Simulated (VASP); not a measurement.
Here is a VASP 6.6.1 calculation.

The input INCAR:

```
SYSTEM = ZrS2
PREC = Accurate ; ENCUT = 400
EDIFF = 1E-6 ; ISMEAR = 0
SIGMA = 0.04 ; LREAL = .False.
LASPH = .True. ; NELM = 120
ALGO = Normal ; ISIF = 2
LWAVE = .False. ; LCHARG = .True.
LDIPOL = .True. ; IDIPOL = 3
DIPOL = 0.5 0.5 0.393 ; GGA = PE
IVDW = 12 ; LELF = .True.
LVHAR = .True. ; LVACPOTAV = .True.
NBANDS = 19 ; GGA_COMPAT = .False.
NELMDL = -8
```

File KPOINTS:

```
regular mesh
0
Gamma
  12 12 1
  0 0 0
```

File POSCAR:

```
ZrS2
1.0
    3.6096709709      0.0000000000      0.0000000000
   -1.8048354854      3.1260667601      0.0000000000
    0.0000000000      0.0000000000     22.5000000000
S Zr
2 1
Direct
    0.3333333333      0.6666666667      0.3274119551
    0.6666666667      0.3333333333      0.4586697746
    0.0000000000      0.0000000000      0.3931002382
```

Potentials or basis: VASP PAW PBE potentials, release 64 (S, Zr_sv).

The run is started by

```bash
$ cat potpaw_PBE.64/S/POTCAR potpaw_PBE.64/Zr_sv/POTCAR > POTCAR
$ mpirun -np 1 vasp_std > vasp.out
```

Q: Estimate the largest force.

A: 0.023 eV/Å.

Q: Estimate the band gap on the k mesh.

A: 0.97 eV (least direct gap 1.67 eV).

Forces on the atoms (eV/Å):
```
S    0.000  0.000  0.001
S    0.000  0.000  0.021
Zr   0.000  0.000 -0.023
```

Run time: the PBE+D3(BJ) single point behind this (3 atoms in its input) took 54 s (wall time) on one MPI rank of Intel Xeon 8481C. The host was shared, so the time is rough.
